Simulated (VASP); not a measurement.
Set up this calculation in VASP 6.6.1, as the native input.

```
Task                   : single point
Functional             : BLYP
Dispersion             : D4
Potentials or basis    : VASP PAW PBE potentials, release 64 (Hg, S)
Cutoff                 : 500 eV
k mesh                 : 8 × 8 × 8
Occupations            : fermi-dirac, width 0.05 eV
Spin                   : no spin polarisation
Dipole correction      : no
Further INCAR settings : ALGO = Normal; EDIFF = 1e-06; NBANDS = 16
```

The structure of HgS (Metacinnabar) lies in POSCAR:

```
HgS
1.0
    0.0000000000      2.9884424558      2.9884424558
    2.9884424558      0.0000000000      2.9884424558
    2.9884424558      2.9884424558      0.0000000000
Hg S
1 1
Direct
    0.0000000000      0.0000000000      0.0000000000
    0.7500000000      0.7500000000      0.7500000000
```

These files were run (other wordings do the same):

INCAR

```
PREC     = Accurate       # precision mode
ENCUT    = 500            # plane-wave cutoff, eV
EDIFF    = 1E-6           # SCF threshold, eV
ISMEAR   = -1             # smearing method
SIGMA    = 0.05           # smearing width, eV
LREAL    = F              # projectors in reciprocal space
LASPH    = T              # aspherical terms in the spheres
NELM     = 120            # most SCF steps
ALGO     = Normal         # electronic algorithm
ISIF     = 2              # what is computed and relaxed
LWAVE    = F              # write WAVECAR
LCHARG   = T              # write CHGCAR
GGA      = B5             # functional
ALDAX    = 1.0          
AGGAX    = 1.0          
AGGAC    = 1.0          
ALDAC    = 0.0          
IVDW     = 13             # dispersion correction
VDW_S6   = 1.0          
VDW_S8   = 2.34076671   
VDW_A1   = 0.44488865   
VDW_A2   = 4.0933009    
LELF     = T              # ELF
LVHAR    = T            
NBANDS   = 16             # bands
GGA_COMPAT= F
```

KPOINTS

```
Automatic mesh
0
Gamma
  8 8 8
```

Potentials or basis: VASP PAW PBE potentials, release 64 (Hg, S).

Launch:

```bash
$ cat potpaw_PBE.64/Hg/POTCAR potpaw_PBE.64/S/POTCAR > POTCAR
$ mpirun -np 1 vasp_std > vasp.out
```

It gave:

- Pressure: 0.4 GPa
- Band gap on the k mesh: zero (filled and empty bands touch)
- Dispersion energy per atom: -0.581 eV

Caveat: the PAW data sets were made with another functional, which shifts forces and pressure a little; spin-orbit coupling is left out, which moves the levels of the heavy elements; pairwise dispersion overbinds metals, which lowers pressure and volume.

Wall time 21 s on 1 thread of Intel(R) Xeon(R) Platinum 8488C (Sapphire Rapids) (shared host), peak memory 0.17 GiB.
